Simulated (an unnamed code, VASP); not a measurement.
This is a calculation of Mg3Sb2 for VASP 6.6.1.

File INCAR:

```
SYSTEM = Mg3Sb2
  ALGO = Normal
  EDIFF = 1E-6
  ENCUT = 600
  GGA = PE
  GGA_COMPAT = .FALSE.
  ISIF = 2
  ISMEAR = -1
  LASPH = .TRUE.
  LCHARG = .FALSE.
  LREAL = .FALSE.
  LWAVE = .FALSE.
  NBANDS = 16
  NELM = 120
  PREC = Accurate
  SIGMA = 0.05
```

The input KPOINTS:

```
k-points
0
G
  7 7 4
  0 0 0
```

POSCAR

```
Mg3Sb2
1.0
    4.6123452552      0.0000000000      0.0000000000
   -2.3061726276      3.9944081620      0.0000000000
    0.0000000000      0.0000000000      7.2919749081
Sb Mg
2 3
Direct
    0.6666666667      0.3333333333      0.7650000000
    0.3333333333      0.6666666667      0.2350000000
    0.0000000000      0.0000000000      0.0000000000
    0.6666666667      0.3333333333      0.3700000000
    0.3333333333      0.6666666667      0.6300000000
```

Potentials or basis: VASP PAW PBE potentials, release 64 (Sb, Mg).

Launch:

```console
$ cat potpaw_PBE.64/Sb/POTCAR potpaw_PBE.64/Mg/POTCAR > POTCAR
$ mpirun -np 1 vasp_std > vasp.out
```

Task: Translate it to the unnamed code. Potentials there: all-electron LAPW, scalar-relativistic.

Result: As run (the cutoff follows the program's own potentials):

Contents of input.yaml:

```yaml
crystal:
  lattice:
    - [4.6123452552, 0.0, 0.0]
    - [-2.3061726276, 3.994408162, 0.0]
    - [0.0, 0.0, 7.2919749081]
  atoms:
    - { symbol: Sb, position: [0.6666666667, 0.3333333333, 0.765] }
    - { symbol: Sb, position: [0.3333333333, 0.6666666667, 0.235] }
    - { symbol: Mg, position: [0.0, 0.0, 0.0] }
    - { symbol: Mg, position: [0.6666666667, 0.3333333333, 0.37] }
    - { symbol: Mg, position: [0.3333333333, 0.6666666667, 0.63] }
kpoints:
  mp_grid: { grid: [7, 7, 4] }
scf:
  occupations: { method: fermi_dirac, width: 0.05 }
hamiltonian:
  xc: pbe
  pseudopotentials: { kind: all_electron, lapw: { basis_error: 0.001 } }
output:
  forces: true
  stress: true
  eigenvalues: true
```

Potentials or basis: all-electron LAPW, scalar-relativistic.

Run with:

```bash
$ dft run input.yaml --threads 4 --pin off --max-ram 12288MiB --backend cpu --events-out ev --progress --plain --runs-dir out
```

Both were run:

|  | VASP | unnamed code | unnamed code less VASP |
| --- | --- | --- | --- |
| gap on the k mesh at the Fermi level (eV) | 0.32 | 0.33 | +0.015 |
| least direct gap on the mesh (eV) | 1.06 | 1.06 | +0.002 |
| pressure (GPa) | 0.0 | 0.0 | -0.04 |
| traceless stress, the component that is largest in VASP (GPa) | 0.47 | 0.46 | -0.008 |
| rms of the force components (eV/Å) | 0.165 | 0.159 | -0.0054 |

Atom by atom the forces differ by 0.006 eV/Å (rms over components). The unnamed code ran all-electron here, and VASP with PAW potentials.

Spin-orbit coupling is off throughout.

Cost of the runs:

|  | VASP | unnamed code |
| --- | --- | --- |
| wall time | not given | 7.7 s |
| run on | 1 core | 4 threads |
| processor | Intel Xeon 6975P-C (Granite Rapids) | Intel Xeon Platinum 8259CL (Skylake/Cascade Lake) |
| launch command | `mpirun -np 1 vasp_std > vasp.out` | `dft run input.yaml --threads 4 --pin off --max-ram 12288MiB --backend cpu --events-out ev --progress --plain --runs-dir out` |

Each time is that of a single run on a shared host, so it is rough. A time includes anything else that the run computed. The unnamed code was a development build.
